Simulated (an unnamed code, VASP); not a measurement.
**One calculation of TiO2, two programs**

The input INCAR:

```
ALGO = Normal
EDIFF = 1E-7
ENCUT = 520
GGA = PE
ISIF = 2
ISMEAR = 0
LASPH = True
LCHARG = False
LDAU = True
LDAUJ = 0 0
LDAUL = 2 -1
LDAUPRINT = 1
LDAUTYPE = 2
LDAUU = 4 0
LMAXMIX = 4
LREAL = False
LWAVE = False
NBANDS = 33
NELM = 150
PREC = Accurate
SIGMA = 0.05
```

The input KPOINTS:

```
k-points
0
Gamma
  6 6 6
```

File POSCAR:

```
TiO2
1.0
    2.7135409263     -2.7136163321     -0.0202485480
    2.7135409263      2.7136163321     -0.0202485480
   -2.6767287785      0.0000000000      4.9358366747
Ti O
2 4
Direct
    0.1250069486      0.8749930514      0.2500000000
    0.8749930514      0.1250069486      0.7500000000
    0.3332902468      0.0833135221      0.6665902155
    0.6667097532      0.9166864779      0.3334097845
    0.9166864779      0.6667097532      0.8334097845
    0.0833135221      0.3332902468      0.1665902155
```

Input for the unnamed code:

```yaml
crystal:
  lattice:
    - [2.7135409263, -2.7136163321, -0.020248548]
    - [2.7135409263, 2.7136163321, -0.020248548]
    - [-2.6767287785, 0.0, 4.9358366747]
  atoms:
    - { symbol: Ti, position: [0.1250069486, 0.8749930514, 0.25] }
    - { symbol: Ti, position: [0.8749930514, 0.1250069486, 0.75] }
    - { symbol: O, position: [0.3332902468, 0.0833135221, 0.6665902155] }
    - { symbol: O, position: [0.6667097532, 0.9166864779, 0.3334097845] }
    - { symbol: O, position: [0.9166864779, 0.6667097532, 0.8334097845] }
    - { symbol: O, position: [0.0833135221, 0.3332902468, 0.1665902155] }
basis:
  ecutwfc: 520.0
kpoints:
  mp_grid: { grid: [6, 6, 6] }
hamiltonian:
  xc: pbe
  pseudopotentials: { kind: paw, paw: { folder: soft_1 } }
  hubbard: { sites: [{ species: Ti, l: d, u_eff: 4.0 }] }
scf:
  occupations: { method: gaussian, width: 0.05 }
output:
  forces: true
  stress: true
  eigenvalues: true
  write_density: true
  write_potential: true
  elf: true
  volumetric_format: npy
```

Alike in both runs: task single point; functional PBE; k mesh 6 × 6 × 6; occupations gaussian, width 0.05 eV; no spin polarisation; Hubbard terms Ti d U = 4.0 eV.

```csv
,VASP,unnamed code
version,VASP 6.6.1,unnamed code
potentials or method,"VASP PAW PBE potentials, release 64 (Ti_sv, O)","scalar-relativistic, plane waves, PAW"
plane-wave cutoff (eV),520,520
valence electrons in the cell,48,48
```

|  | VASP | unnamed code | unnamed code less VASP |
| --- | --- | --- | --- |
| gap on the k mesh at the Fermi level (eV) | 2.55 | 2.50 | -0.048 |
| least direct gap on the mesh (eV) | 2.89 | 2.83 | -0.059 |
| pressure (GPa) | -0.4 | -4.3 | -3.89 |
| traceless stress, the component that is largest in VASP (GPa) | -3.58 | -2.65 | +0.931 |
| rms of the force components (eV/Å) | 0.163 | 0.224 | +0.0603 |

The programs project onto different local orbitals, so the same U acts differently, and such runs can settle in different states. Atom by atom the forces differ by 0.060 eV/Å (rms over components).

Run times:

- unnamed code: 9.5 s of wall time on 4 threads of an Arm Neoverse N1, started by `dft run input.yaml --threads 4 --pin off --max-ram 8192MiB --backend cpu --events-out ev --progress --plain --runs-dir out`.

Each time is that of a single run on a host shared with other jobs, which can slow it. A run may also have computed things that aren't shown. The unnamed code was a development build.
